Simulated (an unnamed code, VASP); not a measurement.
# Si: VASP beside the unnamed code

```
Si
1.0
    -3.12936    3.12936    2.17084
     3.12936   -3.12936    2.17084
     3.12936    3.12936   -2.17084
Si
4
Direct
  0.17880 0.17880 0.35760
  0.82120 0.82120 0.64240
  0.17880 0.82120 0.00000
  0.82120 0.17880 0.00000
```

Alike in both runs: task single point; functional LDA; k mesh 12 × 12 × 12; occupations gaussian, width 0.03 eV; no spin polarisation.

|  | VASP | unnamed code |
| --- | --- | --- |
| version | VASP 6.6.1 | unnamed code |
| potentials or method | VASP PAW LDA potentials, release 64 (Si) | scalar-relativistic, plane waves, PAW |
| plane-wave cutoff (eV) | 520 | 420 |
| valence electrons in the cell | 16 | 16 |

VASP gave:

| Item | Value |
| --- | --- |
| gap on the k mesh at the Fermi level (eV) | none |
| pressure (GPa) | 0.4 |
| traceless stress, the component that is largest in VASP (GPa) | -18.30 |
| rms of the force components (eV/Å) | 1.323 |

Q: What did the unnamed code give for the same quantities?

A: gap on the k mesh at the Fermi level (eV): none; pressure (GPa): 0.4; traceless stress, the component that is largest in VASP (GPa): -18.23; rms of the force components (eV/Å): 1.317.

LDA's correlation is that of Perdew and Zunger in VASP and of Perdew and Wang (1992) in the unnamed code. Atom by atom the forces differ by 0.006 eV/Å (rms over components). A gap of «none» marks a metal or a gap that the smearing closes.

How long it took:

|  | VASP | unnamed code |
| --- | --- | --- |
| wall time | not given | 23 s |
| run on | 1 core | 1 thread |
| processor | Intel Xeon 6975P-C (Granite Rapids) | Intel Xeon at 2.5 GHz (Skylake/Cascade Lake) |
| launch command | `mpirun -np 1 vasp_std > vasp.out` | `dft run input.yaml --threads 1 --pin off --max-ram 2560MiB --backend cpu --events-out ev --progress --plain --runs-dir out` |

Each run was timed once on a shared host, so it is rough. A time includes anything else that the run computed. The unnamed code was a development build.
